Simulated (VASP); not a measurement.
**InAs: single point with PBE+D3(BJ)**

The system is InAs, a slab with vacuum.

```
CELL_PARAMETERS angstrom
4.33535 0.00000 0.00000
-2.16768 3.75453 0.00000
0.00000 0.00000 18.83907
ATOMIC_POSITIONS crystal
In 0.33333 0.66667 0.27440
In 0.00000 0.00000 0.53501
As 0.66667 0.33333 0.23887
As 0.66667 0.33333 0.49947
```

This cell differs from its parent crystal: layers slid over each other.

```json
{
  "Program": "VASP 6.6.1",
  "Task": "single point",
  "Functional": "PBE",
  "Dispersion": "D3(BJ)",
  "Potentials or basis": "VASP PAW PBE potentials, release 64 (In_d, As)",
  "Cutoff": "400 eV",
  "k mesh": "6 × 6 × 1",
  "Occupations": "gaussian, width 0.05 eV",
  "Spin": "no spin polarisation"
}
```

```
Largest force              : 0.102 eV/Å
Band gap on the k mesh     : 0.13 eV (least direct gap 0.14 eV)
Dispersion energy per atom : -0.170 eV
```

Forces in eV/Å, atoms in the order of the input:
```
In   0.000  0.000  0.098
In   0.000  0.000  0.009
As   0.000  0.000 -0.004
As   0.000  0.000 -0.102
```

Levels at points of the mesh, in eV from the valence-band top:
| k point | band 16 | band 17 | band 18 | band 19 | band 20 | band 21 |
| --- | --- | --- | --- | --- | --- | --- |
| (0.00, 0.00, 0.00) | -0.74 | -0.01 | -0.01 | 0.13 | 0.84 | 2.45 |
| (0.50, 0.00, 0.00) | -1.26 | -1.25 | -0.45 | 0.90 | 1.76 | 1.97 |

Wall time 100 s on 1 thread of Intel Xeon 8481C, with other jobs on the host, peak memory 0.31 GiB.

Caveat: the cell differs from its parent crystal (layers slid over each other); semilocal functionals underestimate gaps, and a narrow one can read as zero; spin-orbit coupling is left out, which moves the levels of the heavy elements.
